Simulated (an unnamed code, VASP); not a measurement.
## Cr: VASP beside the unnamed code

```
Cr
1.0
     2.71400    0.00000    0.00000
    -1.35700    2.35039    0.00000
     0.00000    0.00000    4.41000
Cr
2
Cartesian
  1.3570 0.7835 3.3075
  0.0000 1.5669 1.1025
```

Alike in both runs: task single point; functional PBEsol; k mesh 9 × 9 × 5; occupations fermi-dirac, width 0.05 eV; collinear spin.

```csv
,VASP,unnamed code
version,VASP 6.6.1,unnamed code
potentials or method,"VASP PAW PBE potentials, release 64 (Cr_pv)",unnamed-code PAW
plane-wave cutoff (eV),520,420
valence electrons in the cell,24,28
```

|  | VASP | unnamed code | unnamed code less VASP |
| --- | --- | --- | --- |
| gap on the k mesh at the Fermi level (eV) | none | none | - |
| net moment per atom (μB) | 0.81 | 0.77 | -0.043 |
| size of the moment on the site where the two differ most (μB) | 0.75 | 0.70 | -0.046 |

VASP's potentials were made for PBE, not for PBEsol. Site moments also hang on the region over which each program counts them. A gap of «none» marks a metal or a gap that the smearing closes. VASP's potentials hold 24 valence electrons a cell and the unnamed code's 28, so a difference there can come from the potentials and not from the codes.

Noted on the unnamed code's run: the cell as given lies far from equilibrium.

Run times:

- unnamed code: 8.3 s of wall time on 2 threads of an Arm Neoverse V1, started by `dft run input.yaml --threads 2 --pin off --max-ram 5632MiB --backend cpu --events-out ev --progress --plain --runs-dir out`.

Each time is that of a single run on a host shared with other jobs, which can slow it. A run may also have computed things that aren't shown. The unnamed code was a development build. These times show the scale of the cost.
